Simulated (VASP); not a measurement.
# Zn (Fm-3m) in VASP: single point with PBE

Aim: the single point of Zn with PBE.

All numbers are computed with VASP 6.6.1; they aren't measurements. Logs are shortened: lines on timing, memory, paths and dates and some standing lists are left out, and cuts for length are marked.

### Step 1. The cell of the first run

Symmetry: Fm-3m, No. 225, cubic system. The conventional cell has a = 3.931 Å, b = 3.931 Å, c = 3.931 Å, α = 90.00°, β = 90.00°, γ = 90.00°. Zn (site symmetry m-3m) has 12 Zn at 2.78 Å within 3.7 Å.

This isn't the form of Zn at room conditions, which is hcp.

### Step 2. Single point, PBE, non-collinear spin, zero start, spin-orbit coupling

INCAR

```
SYSTEM = Zn
PREC = Accurate
ENCUT = 500
EDIFF = 1E-6
ISMEAR = -1
SIGMA = 0.1
LREAL = .FALSE.
LASPH = .TRUE.
NELM = 200
ALGO = Normal
ISIF = 2
LWAVE = .FALSE.
LCHARG = .FALSE.
MAGMOM = 0 0 0
LORBIT = 11
LSORBIT = .TRUE.
GGA_COMPAT = .FALSE.
LORBMOM = .TRUE.
GGA = PE
NBANDS = 23
```

KPOINTS

```
regular mesh
0
G
  14 14 14
  0 0 0
```

POSCAR

```
Zn
1.0
    0.0000000000      1.9656924878      1.9656924878
    1.9656924878      0.0000000000      1.9656924878
    1.9656924878      1.9656924878      0.0000000000
Zn
1
Direct
    0.0000000000      0.0000000000      0.0000000000
```

Potentials or basis: VASP PAW PBE potentials, release 64 (Zn).

The run is started by

```
$ cat potpaw_PBE.64/Zn/POTCAR > POTCAR
$ mpirun -np 1 vasp_ncl > vasp.out
```

OUTCAR:

```text
SYSTEM = Zn
   PREC = Accurate
   ENCUT = 500
   EDIFF = 1E-6
   ISMEAR = -1
   LREAL = .FALSE.
   LASPH = .TRUE.
   NELM = 200
   ISIF = 2
   LORBIT = 11
   LSORBIT = .TRUE.
   GGA = PE

 ion  position               nearest neighbor table
   1  0.000  0.000  0.000-

  LATTYP: Found a face centered cubic cell.
 ALAT       =     3.9313849756

  Lattice vectors:

 A1 = (   0.0000000000,   1.9656924878,   1.9656924878)
 A2 = (   1.9656924878,   0.0000000000,   1.9656924878)
 A3 = (   1.9656924878,   1.9656924878,   0.0000000000)

Analysis of symmetry for initial positions (statically):
=====================================================================
 Subroutine PRICEL returns:
 Original cell was already a primitive cell.

 Routine SETGRP: Setting up the symmetry group for a
 face centered cubic supercell.

 Subroutine GETGRP returns: Found 48 space group operations
 (whereof 48 operations were pure point group operations)
 out of a pool of 48 trial point group operations.

The static configuration has the point symmetry O_h .

Analysis of symmetry for dynamics (positions and initial velocities):
=====================================================================
 Subroutine PRICEL returns:
 Original cell was already a primitive cell.

 Routine SETGRP: Setting up the symmetry group for a
 face centered cubic supercell.

 Subroutine GETGRP returns: Found 48 space group operations
 (whereof 48 operations were pure point group operations)
 out of a pool of 48 trial point group operations.

The dynamic configuration has the point symmetry O_h .

Analysis of structural, dynamic, and magnetic symmetry:
=====================================================================
 Subroutine PRICEL returns:
 Original cell was already a primitive cell.

 Routine SETGRP: Setting up the symmetry group for a
 face centered cubic supercell.

 Subroutine GETGRP returns: Found 48 space group operations
 (whereof 48 operations were pure point group operations)
 out of a pool of 48 trial point group operations.

The overall configuration has the point symmetry O_h .

 Subroutine INISYM returns: Found 48 space group operations
 (whereof 48 operations are pure point group operations),
 and found     1 'primitive' translations

----------------------------------------------------------------------------------------

                                     Primitive cell

[... 137 lines left out ...]

 E-fermi :   3.0378     XC(G=0): -11.5692

 val. band max:        2.7999111737   @ k =  -0.3571   0.2857   0.1429
 cond. band min:       3.1156969884   @ k =   0.5000   0.1429   0.0000
 fundamental gap:      0.3157858147
 Fermi energy:         3.0377897538

 k-point     1 :       0.0000    0.0000    0.0000
  band No.  band energies     occupation
      1      -7.2690      1.00000
      2      -7.2690      1.00000
      3      -4.6722      1.00000
      4      -4.6722      1.00000
      5      -4.6722      1.00000
      6      -4.6722      1.00000
[... 613 lines left out ...]
     22      22.4765      0.00000
     23      28.3492      0.00000

 [... further k-points ...]
[... 5 lines left out ...]
  --------------------------------------------------------------------------------------
  -------------------------------------------------------------------------------------
  Total        0.0289885      0.0289885      0.0289885     -0.0000000     -0.0000000     -0.0000000
  in kB        3.0574541      3.0574541      3.0574541     -0.0000000     -0.0000000     -0.0000000
  external PRESSURE =       3.0574541 kB  Pullay stress =       0.0000000 kB

 VOLUME and BASIS-vectors are now :
 -----------------------------------------------------------------------------
  energy-cutoff  :      500.00
  volume of cell :       15.19
      direct lattice vectors                 reciprocal lattice vectors
     0.000000000  1.965692488  1.965692488    -0.254363286  0.254363286  0.254363286
     1.965692488  0.000000000  1.965692488     0.254363286 -0.254363286  0.254363286
     1.965692488  1.965692488  0.000000000     0.254363286  0.254363286 -0.254363286

 POSITION                                       TOTAL-FORCE (eV/Angst)
 -----------------------------------------------------------------------------------
      0.00000      0.00000      0.00000        -0.000000      0.000000     -0.000000
 -----------------------------------------------------------------------------------
    total drift:                                0.000000      0.000000      0.000000

  FREE ENERGIE OF THE ION-ELECTRON SYSTEM (eV)
  ---------------------------------------------------
  free  energy   TOTEN  =        -1.1004240746 eV

  energy  without entropy=       -1.0933336700  energy(sigma->0) =       -1.09687887

 orbital moment (x)

 # of ion     p       d       tot
 ----------------------------------------
  1        -0.000   0.000   0.000
 ----------------------------------------
           -0.000   0.000   0.000

 orbital moment (y)

 # of ion     p       d       tot
 ----------------------------------------
  1         0.000  -0.000  -0.000
 ----------------------------------------
            0.000  -0.000  -0.000

 orbital moment (z)

 # of ion     p       d       tot
 ----------------------------------------
  1         0.000   0.000   0.000
 ----------------------------------------
            0.000   0.000   0.000

 Spin-Orbit-Coupling matrix elements

 Ion:    1  E_soc:     -0.0086324
 l=   1
     0.0000000    -0.0003966    -0.0003966
    -0.0003966     0.0000000    -0.0003966
    -0.0003966    -0.0003966     0.0000000
 l=   2
     0.0000000    -0.0002105     0.0000000    -0.0002105    -0.0008317
    -0.0002105     0.0000000    -0.0006238    -0.0002105    -0.0002079
     0.0000000    -0.0006238     0.0000000    -0.0006238     0.0000000
    -0.0002105    -0.0002105    -0.0006238     0.0000000    -0.0002079
    -0.0008317    -0.0002079     0.0000000    -0.0002079     0.0000000
 l=   3
     0.0000000     0.0000000     0.0000000     0.0000000     0.0000000     0.0000000     0.0000000
     0.0000000     0.0000000     0.0000000     0.0000000     0.0000000     0.0000000     0.0000000
     0.0000000     0.0000000     0.0000000     0.0000000     0.0000000     0.0000000     0.0000000
     0.0000000     0.0000000     0.0000000     0.0000000     0.0000000     0.0000000     0.0000000
     0.0000000     0.0000000     0.0000000     0.0000000     0.0000000     0.0000000     0.0000000
     0.0000000     0.0000000     0.0000000     0.0000000     0.0000000     0.0000000     0.0000000
     0.0000000     0.0000000     0.0000000     0.0000000     0.0000000     0.0000000     0.0000000

 total charge

# of ion       s       p       d       tot
------------------------------------------
    1        0.603   0.421   9.725  10.749

 magnetization (x)

# of ion       s       p       d       tot
------------------------------------------
    1       -0.000   0.000   0.000   0.000

 magnetization (y)

# of ion       s       p       d       tot
------------------------------------------
    1        0.000   0.000   0.000   0.000

 magnetization (z)

# of ion       s       p       d       tot
------------------------------------------
    1       -0.000   0.000  -0.000  -0.000
```

OSZICAR:

```text
N       E                     dE             d eps       ncg     rms          rms(c)
DAV:   1     0.616165325991E+02    0.61617E+02   -0.58124E+03  5150   0.162E+03
DAV:   2     0.256410048524E+01   -0.59052E+02   -0.55181E+02  4903   0.275E+02
DAV:   3    -0.117508906582E+01   -0.37392E+01   -0.37232E+01  5528   0.687E+01
DAV:   4    -0.119877775229E+01   -0.23689E-01   -0.23685E-01  5436   0.569E+00
DAV:   5    -0.119880376148E+01   -0.26009E-04   -0.26009E-04  5717   0.174E-01    0.279E+00
DAV:   6    -0.110682334673E+01    0.91980E-01   -0.27080E-01  5771   0.148E+01    0.214E+00
DAV:   7    -0.110242359661E+01    0.43998E-02   -0.10157E-02  5548   0.215E+00    0.107E+00
DAV:   8    -0.110041377627E+01    0.20098E-02   -0.74637E-04  6520   0.488E-01    0.392E-02
DAV:   9    -0.110042079604E+01   -0.70198E-05   -0.73189E-05  5713   0.104E-01    0.372E-02
DAV:  10    -0.110042430794E+01   -0.35119E-05   -0.29793E-06  5934   0.247E-02    0.138E-02
DAV:  11    -0.110042407456E+01    0.23338E-06   -0.72434E-07  4383   0.175E-02
   1 F= -.11004241E+01 E0= -.10968789E+01  d E =-.709040E-02  mag=    -0.0000     0.0000     0.0000
```

Run time: 86 s. Hardware: 1 thread of Intel Xeon 8481C, shared host; peak memory 0.19 GiB.

What came out:

| Item | Value |
| --- | --- |
| Free energy | -1.1004 eV |
| Pressure | 0.3 GPa |
| Net moment | 0.00 μB per cell |
| Valence electrons inside the program's atomic spheres | Zn 10.75 |

Moments on the atoms (μB; x, y, z):
```
Zn  0.00 0.00 0.00
```
